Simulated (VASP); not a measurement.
# TaCdO3 (P1) in VASP: single point with r2SCAN

Aim: the single point of TaCdO3 with r2SCAN.

All numbers are computed with VASP 6.6.1; they aren't measurements. Logs are shortened: lines on timing, memory, paths and dates and some standing lists are left out, and cuts for length are marked.

**1. The cell of the first run**

The typed cell holds 10 atoms: a = 5.462 Å, b = 5.682 Å, c = 5.665 Å, α = 120.62°, β = 86.91°, γ = 121.08°.

**2. Single point, r2SCAN**

Input file POSCAR:

```
TaCdO3
1.0
    5.4594226200     -0.1154838800      0.1013053400
   -2.8297237600      4.9270964700     -0.0227196700
    0.1504583500     -3.2195571800      4.6583330200
Ta O Cd
2 6 2
Direct
    0.0045220000      0.9984750000      0.9897580000
    0.4991890000      0.9975450000      0.4964350000
    0.8126410000      0.5122910000      0.7582270000
    0.2400610000      0.0522090000      0.7449050000
    0.7023990000      0.9446330000      0.7548720000
    0.7440040000      0.9430350000      0.2497750000
    0.2061080000      0.5124710000      0.2511950000
    0.3084540000      0.0583210000      0.2596000000
    0.2537570000      0.5006310000      0.7451630000
    0.7437320000      0.4934220000      0.2414850000
```

Input file INCAR.step1:

```
SYSTEM = TaCdO3
  ALGO = Normal
  EDIFF = 1E-4
  ENCUT = 520
  GGA = PE
  ISMEAR = -5
  LASPH = .TRUE.
  LCHARG = .FALSE.
  LREAL = .FALSE.
  LWAVE = .TRUE.
  NBANDS = 52
  NELM = 100
  PREC = Accurate
  SIGMA = 0.1
```

Input file INCAR.step2:

```
SYSTEM = TaCdO3
  ALGO = Normal
  EDIFF = 1E-6
  ENCUT = 520
  ISIF = 2
  ISMEAR = -5
  ISTART = 1
  LASPH = .TRUE.
  LCHARG = .TRUE.
  LELF = .TRUE.
  LMIXTAU = .TRUE.
  LREAL = .FALSE.
  LVHAR = .TRUE.
  LWAVE = .FALSE.
  METAGGA = R2SCAN
  NBANDS = 52
  NELM = 100
  PREC = Accurate
  SIGMA = 0.1
```

Input file KPOINTS:

```
k-points
0
G
  4 5 4
  0 0 0
```

Potentials or basis: VASP PAW PBE potentials, release 64 (Ta_pv, O, Cd).

Command:

```bash
cat potpaw_PBE.64/Ta_pv/POTCAR potpaw_PBE.64/O/POTCAR potpaw_PBE.64/Cd/POTCAR > POTCAR
cp INCAR.step1 INCAR
mpirun -np 1 vasp_std > vasp.out
cp INCAR.step2 INCAR
mpirun -np 1 vasp_std > vasp.out
```

OUTCAR:

```text
SYSTEM = TaCdO3
   EDIFF = 1E-6
   ENCUT = 520
   ISIF = 2
   ISMEAR = -5
   ISTART = 1
   LASPH = .TRUE.
   LREAL = .FALSE.
   METAGGA = R2SCAN
   NELM = 100
   PREC = Accurate

 ion  position               nearest neighbor table
   1  0.005  0.998  0.990-   4 1.87   5 1.97   3 1.98   6 2.02   8 2.09   7 2.09  10 3.32   9 3.37
                             9 3.40   9 3.42  10 3.44  10 3.47  10 3.50   9 3.53
   2  0.499  0.998  0.496-   6 1.90   7 1.97   4 1.97   8 2.00   3 2.09   5 2.11   9 3.39  10 3.40
                            10 3.41   9 3.41   9 3.42  10 3.44  10 3.48   9 3.51
   3  0.813  0.512  0.758-   1 1.98   2 2.09   9 2.44  10 2.79
   4  0.240  0.052  0.745-   1 1.87   2 1.97   9 2.51
   5  0.702  0.945  0.755-   1 1.97   2 2.11   9 2.42  10 2.82  10 2.83
   6  0.744  0.943  0.250-   2 1.90   1 2.02  10 2.53   9 2.87
   7  0.206  0.512  0.251-   2 1.97   1 2.09  10 2.47   9 2.83   9 2.86
   8  0.308  0.058  0.260-   2 2.00   1 2.09  10 2.44   9 2.76
   9  0.254  0.501  0.745-   5 2.42   3 2.44   4 2.51   8 2.76   7 2.83   7 2.86   6 2.87   1 3.37
                             2 3.39   1 3.40   2 3.41   2 3.42   1 3.42   2 3.51   1 3.53
  10  0.744  0.493  0.241-   8 2.44   7 2.47   6 2.53   3 2.79   5 2.82   5 2.83   1 3.32   2 3.40
                             2 3.41   1 3.44   2 3.44   1 3.47   2 3.48   1 3.50

  LATTYP: Found a triclinic cell.
 ALAT       =     5.4615835288
 B/A-ratio  =     1.0403416351
 C/A-ratio  =     1.0470578010
 COS(alpha) =     0.0040159222
 COS(beta)  =     0.4954465226
 COS(gamma) =     0.5162359925

  Lattice vectors:

 A1 = (  -5.4594226200,   0.1154838800,  -0.1013053400)
 A2 = (  -2.8297237600,   4.9270964700,  -0.0227196700)
 A3 = (  -2.7801572100,  -1.5920554100,  -4.7369186900)

Analysis of symmetry for initial positions (statically):
=====================================================================
 Subroutine PRICEL returns:
 Original cell was already a primitive cell.

 Routine SETGRP: Setting up the symmetry group for a
 triclinic supercell.

 Subroutine GETGRP returns: Found  1 space group operations
 (whereof  1 operations were pure point group operations)
 out of a pool of  2 trial point group operations.

The static configuration has the point symmetry C_1 .

Analysis of symmetry for dynamics (positions and initial velocities):
=====================================================================
 Subroutine PRICEL returns:
 Original cell was already a primitive cell.

 Routine SETGRP: Setting up the symmetry group for a
 triclinic supercell.

 Subroutine GETGRP returns: Found  1 space group operations
 (whereof  1 operations were pure point group operations)
 out of a pool of  2 trial point group operations.

The dynamic configuration has the point symmetry C_1 .

 Subroutine INISYM returns: Found  1 space group operations
 (whereof  1 operations are pure point group operations),
 and found     1 'primitive' translations

----------------------------------------------------------------------------------------

                                     Primitive cell

  volume of cell :     124.2316

  direct lattice vectors                    reciprocal lattice vectors
     5.459422620 -0.115483880  0.101305340     0.184163389  0.106079124  0.067367207
    -2.829723760  4.927096470 -0.022719670     0.001704913  0.204590220  0.141345282
     0.150458350 -3.219557180  4.658333020    -0.003996709 -0.001309086  0.213893394

  length of vectors
     5.461583529  5.681912738  5.664649387     0.222951284  0.248673588  0.213934736

  position of ions in fractional coordinates (direct lattice)
     0.004522000  0.998475000  0.989758000
     0.499189000  0.997545000  0.496435000
     0.812641000  0.512291000  0.758227000
     0.240061000  0.052209000  0.744905000
     0.702399000  0.944633000  0.754872000
     0.744004000  0.943035000  0.249775000
     0.206108000  0.512471000  0.251195000
     0.308454000  0.058321000  0.259600000
     0.253757000  0.500631000  0.745163000
     0.743732000  0.493422000  0.241485000

  ion indices of the primitive-cell ions
   primitive index   ion index
                 1           1
                 2           2
                 3           3
                 4           4
                 5           5
                 6           6
                 7           7
                 8           8
                 9           9
                10          10

----------------------------------------------------------------------------------------

 KPOINTS: k-points

Automatic generation of k-mesh.
 Grid dimensions read from file:
 generate k-points for:    4    5    4

 Generating k-lattice:

  Cartesian coordinates                     Fractional coordinates (reciprocal lattice)
     0.046040847  0.026519781  0.016841802     0.250000000  0.000000000 -0.000000000
     0.000340983  0.040918044  0.028269056     0.000000000  0.200000000  0.000000000
    -0.000999177 -0.000327272  0.053473349     0.000000000  0.000000000  0.250000000

  Length of vectors
     0.055737821  0.049734718  0.053483684

  Shift w.r.t. Gamma in fractional coordinates (k-lattice)
     0.000000000  0.000000000  0.000000000

 TETIRR: Found    240 inequivalent tetrahedra from      480

 Subroutine IBZKPT returns following result:
 ===========================================

 Found     42 irreducible k-points:

 Following reciprocal coordinates:
            Coordinates               Weight
  0.000000  0.000000  0.000000      1.000000
  0.250000 -0.000000  0.000000      2.000000
  0.500000 -0.000000  0.000000      1.000000
 -0.000000  0.200000 -0.000000      2.000000
  0.250000  0.200000 -0.000000      2.000000
  0.500000  0.200000 -0.000000      2.000000
[... 16 lines left out ...]
 -0.250000  0.400000  0.250000      2.000000
  0.000000 -0.400000  0.250000      2.000000
 [... further k-points ...]
   k-points           NKPTS =     42   k-points in BZ     NKDIM =     42   number of bands    NBANDS=     52
   number of dos      NEDOS =    301   number of ions     NIONS =     10
   total plane-waves  NPLWV =  74088
   dimension x,y,z NGX =    42 NGY =   42 NGZ =   42
   dimension x,y,z NGXF=    84 NGYF=   84 NGZF=   84
   ions per type =               2   6   2
   NGX,Y,Z   is equivalent  to a cutoff of  12.78, 12.29, 12.33 a.u.
   NGXF,Y,Z  is equivalent  to a cutoff of  25.57, 24.58, 24.65 a.u.
 SYSTEM =  TaCdO3
   PREC   = accura    normal or accurate (medium, high low for compatibility)
   ISTART =      1    job   : 0-new  1-cont  2-samecut
   ICHARG =      0    charge: 1-file 2-atom 10-const
   ISPIN  =      1    spin polarized calculation?
   LNONCOLLINEAR =      F non collinear calculations
   LSORBIT =      F    spin-orbit coupling
   LASPH  =      T    aspherical Exc in radial PAW
   ENCUT  =  520.0 eV  38.22 Ry    6.18 a.u.  10.15 10.56 10.53*2*pi/ulx,y,z
   NELM   =    100;   NELMIN=  2; NELMDL=  0     # of ELM steps
   EDIFF  = 0.1E-05   stopping-criterion for ELM
   LREAL  =      F    real-space projection
   EDIFFG = 0.1E-04   stopping-criterion for IOM
   NSW    =      0    number of steps for IOM
   IBRION =     -1    ionic relax: 0-MD 1-quasi-New 2-CG
   NFREE  =      0    steps in history (QN), initial steepest desc. (CG)
   ISIF   =      2    stress and relaxation
   ISYM   =      2    0-nonsym 1-usesym 2-fastsym
   POTIM  = 0.5000    time-step for ionic-motion
   TEBEG  =    0.0;   TEEND  =   0.0 temperature during run
   PSTRESS=    0.0 pullay stress
   NELECT =      82.0000    total number of electrons
   NUPDOWN=      -1.0000    fix difference up-down
   EMIN   =  10.00;   EMAX   =-10.00  energy-range for DOS
   EFERMI =   0.00;   METHOD = LEGACY
   ISMEAR =    -5;   SIGMA  =   0.10  broadening in eV -4-tet -1-fermi 0-gaus
   EFERMI_NEDOS =   21; number of points for ismear=-14 and -15
   IALGO  =     38    algorithm
   IMIX   =      4    mixing-type and parameters
     AMIX     =   0.40;   BMIX     =  1.00
     AMIX_MAG =   1.60;   BMIX_MAG =  1.00
  volume/ion in A,a.u.               =      12.42        83.84
  Fermi-wavevector in a.u.,A,eV,Ry     =   1.425396  2.693607 27.643677  2.031753
  Thomas-Fermi vector in A             =   2.545784
   LORBIT       =      0    0 simple, 1 ext, 2 COOP (PROOUT), +10 PAW based schemes
   METAGGA = R2SCAN    functional components
   LHFCALC =     F    Hartree Fock is set to
   AEXX    =    0.0000 exact exchange contribution
   IVDW    =     0    specifies the selected vdW correction
   LEPSILON=     F    determine dielectric tensor
   LRPA    =     F    only Hartree local field effects (RPA)
 non-spin polarized calculation
 Fermi weights with tetrahedron method with Bloechl corrections
  energy-cutoff  :      520.00
  volume of cell :      124.23
 maximum number of plane-waves:      3360
 NGX is ok and might be reduce to    42
   NGX = 21   NGY = 21   NGZ = 21

 number of electron      82.0000004 magnetization

 Free energy of the ion-electron system (eV)
  ---------------------------------------------------
  ext. energy  EPLUGINS =         0.00000000
  ---------------------------------------------------
  free energy    TOTEN  =      -194.74140801 eV

  energy without entropy =     -194.74140801  energy(sigma->0) =     -194.74140801

 E-fermi :   5.5354     XC(G=0): -12.2025

 val. band max:        5.5930356477   @ k =   0.5000  -0.2000   0.2500
 cond. band min:       5.1615620400   @ k =   0.0000   0.0000   0.0000
 fundamental gap:     -0.4314736077
 Fermi energy:         5.5353792011

 k-point     1 :       0.0000    0.0000    0.0000
  band No.  band energies     occupation
      1     -33.0434      2.00000
      2     -32.8801      2.00000
      3     -32.8687      2.00000
      4     -32.8543      2.00000
      5     -32.7901      2.00000
      6     -32.7700      2.00000
[... 44 lines left out ...]
     51      11.8909      0.00000
     52      12.5483      0.00000

 k-point     2 :       0.2500   -0.0000    0.0000
  band No.  band energies     occupation
      1     -33.0209      2.00000
      2     -32.9036      2.00000
      3     -32.8577      2.00000
      4     -32.8436      2.00000
      5     -32.8017      2.00000
      6     -32.7818      2.00000
[... 44 lines left out ...]
     51      11.1704      0.00000
     52      11.6357      0.00000

 k-point     3 :       0.5000   -0.0000    0.0000
  band No.  band energies     occupation
      1     -32.9770      2.00000
      2     -32.9490      2.00000
      3     -32.8337      2.00000
      4     -32.8290      2.00000
      5     -32.8212      2.00000
      6     -32.8021      2.00000
[... 44 lines left out ...]
     51      11.1897      0.00000
     52      11.2992      0.00000
[... 1046 lines left out ...]
 k-point    23 :      -0.2500    0.4000    0.2500
  band No.  band energies     occupation
      1     -32.9768      2.00000
      2     -32.9489      2.00000
      3     -32.8726      2.00000
      4     -32.8562      2.00000
      5     -32.7820      2.00000
      6     -32.7745      2.00000
[... 44 lines left out ...]
     51      10.4376      0.00000
     52      10.7775      0.00000

 k-point    24 :       0.0000   -0.4000    0.2500
  band No.  band energies     occupation
      1     -33.0223      2.00000
      2     -32.9022      2.00000
      3     -32.8568      2.00000
      4     -32.8322      2.00000
      5     -32.8010      2.00000
      6     -32.7956      2.00000
[... 44 lines left out ...]
     51      10.8454      0.00000
     52      11.1267      0.00000

 [... further k-points ...]
[... 5 lines left out ...]
  --------------------------------------------------------------------------------------
  -------------------------------------------------------------------------------------
  Total        6.5477370      1.9334724      1.9497624      4.1544345     -2.5686479     -5.3497316
  in kB       84.4441951     24.9354125     25.1454987     53.5784918    -33.1270799    -68.9938793
  external PRESSURE =      44.8417021 kB  Pullay stress =       0.0000000 kB

 VOLUME and BASIS-vectors are now :
 -----------------------------------------------------------------------------
  energy-cutoff  :      520.00
  volume of cell :      124.23
      direct lattice vectors                 reciprocal lattice vectors
     5.459422620 -0.115483880  0.101305340     0.184163389  0.106079124  0.067367207
    -2.829723760  4.927096470 -0.022719670     0.001704913  0.204590220  0.141345282
     0.150458350 -3.219557180  4.658333020    -0.003996709 -0.001309086  0.213893394

 POSITION                                       TOTAL-FORCE (eV/Angst)
 -----------------------------------------------------------------------------------
     -2.65180      1.73248      4.58840        -0.877560     -0.861520      1.680346
     -0.02280      3.25905      2.34047         0.098318      0.287124      0.295603
      3.10099     -0.01089      3.60276         0.069166     -0.504772     -0.323902
      1.27493     -2.16875      3.49315         0.878400      0.731335     -0.416370
      1.27522      2.14283      3.56614        -0.882649      0.435417     -0.354865
      1.43088      3.75634      1.21748         0.974224      0.451385     -0.377025
     -0.28713      1.69246      1.17939        -0.138766     -0.881010     -0.281878
      1.55801     -0.58407      1.23923        -0.198444      0.269969     -0.244314
      0.08084      0.03826      3.48555        -0.030829     -0.010560     -0.008267
      2.70043      1.56777      1.18905         0.108139      0.082631      0.030673
 -----------------------------------------------------------------------------------
    total drift:                                0.000043     -0.000236     -0.000844

  FREE ENERGIE OF THE ION-ELECTRON SYSTEM (eV)
  ---------------------------------------------------
  free  energy   TOTEN  =      -194.7414080070 eV

  energy  without entropy=     -194.7414080070  energy(sigma->0) =     -194.74140801
```

It took 16 min on 1 thread of AMD EPYC 9R14 (Zen 4), shared host; peak memory 0.39 GiB.

Results:

| Item | Value |
| --- | --- |
| Free energy | -194.7414 eV |
| Pressure | 4.5 GPa |
| Largest force | 2.082 eV/Å |
| Band gap on the k mesh | zero (bands 41 and 42 overlap by 1.09 eV) |

Forces in eV/Å, atoms in the order of the input:
```
Ta  -0.878 -0.862  1.680
Ta   0.098  0.287  0.296
O    0.069 -0.505 -0.324
O    0.878  0.731 -0.416
O   -0.883  0.435 -0.355
O    0.974  0.451 -0.377
O   -0.139 -0.881 -0.282
O   -0.198  0.270 -0.244
Cd  -0.031 -0.011 -0.008
Cd   0.108  0.083  0.031
```

Stress tensor (GPa, compression positive):
```
 8.44  5.36 -6.90
 5.36  2.49 -3.31
-6.90 -3.31  2.51
```

Caveat: the stress differs along the axes, from 2 to 8 GPa; the PAW data sets were made with another functional, which shifts forces and pressure a little; spin-orbit coupling is left out, which moves the levels of the heavy elements; tetrahedron occupations give inexact forces and stress in metals.
